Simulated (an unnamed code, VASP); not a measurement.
Si: VASP beside the unnamed code

```
Si
1.0
     3.87060    0.00000    0.00000
    -1.93530    3.35203    0.00000
     0.00000    0.00000    6.35758
Si
4
Direct
  0.33333 0.66667 0.99954
  0.66667 0.33333 0.49954
  0.33333 0.66667 0.37446
  0.66667 0.33333 0.87446
```

Change from the starting cell: strained cell.

Alike in both runs: functional PBE; k mesh 9 × 9 × 6; occupations gaussian, width 0.02 eV; no spin polarisation.

The unnamed code relaxed the structure, and its values are those at the end. VASP's run is a single point on that final structure, the one shown.

|  | VASP | unnamed code |
| --- | --- | --- |
| version | VASP 6.6.1 | unnamed code |
| potentials or method | VASP PAW PBE potentials, release 64 (Si) | scalar-relativistic, plane waves, PAW |
| plane-wave cutoff (eV) | 520 | 420 |
| valence electrons in the cell | 16 | 16 |

|  | VASP | unnamed code | unnamed code less VASP |
| --- | --- | --- | --- |
| gap on the k mesh at the Fermi level (eV) | 0.49 | 0.49 | 0.000 |
| least direct gap on the mesh (eV) | 0.91 | 0.91 | -0.004 |
| pressure (GPa) | -0.8 | -0.8 | +0.06 |

The unnamed code's warnings: stress scf threshold loose.

Cost of the runs:

|  | VASP | unnamed code |
| --- | --- | --- |
| wall time | not given | 1.7 s |
| run on | 1 core | 4 threads |
| processor | Intel Xeon 8259CL | Intel Xeon Platinum 8488C (Sapphire Rapids) |
| launch command | `mpirun -np 1 vasp_std > vasp.out` | `dft run input.yaml --threads 4 --pin off --max-ram 10240MiB --backend cpu --events-out ev --progress --plain --runs-dir out` |

Each run was timed once on a host shared with other jobs, which can slow it. The unnamed code's time covers its whole relaxation, of 3 steps. The unnamed code was a development build.
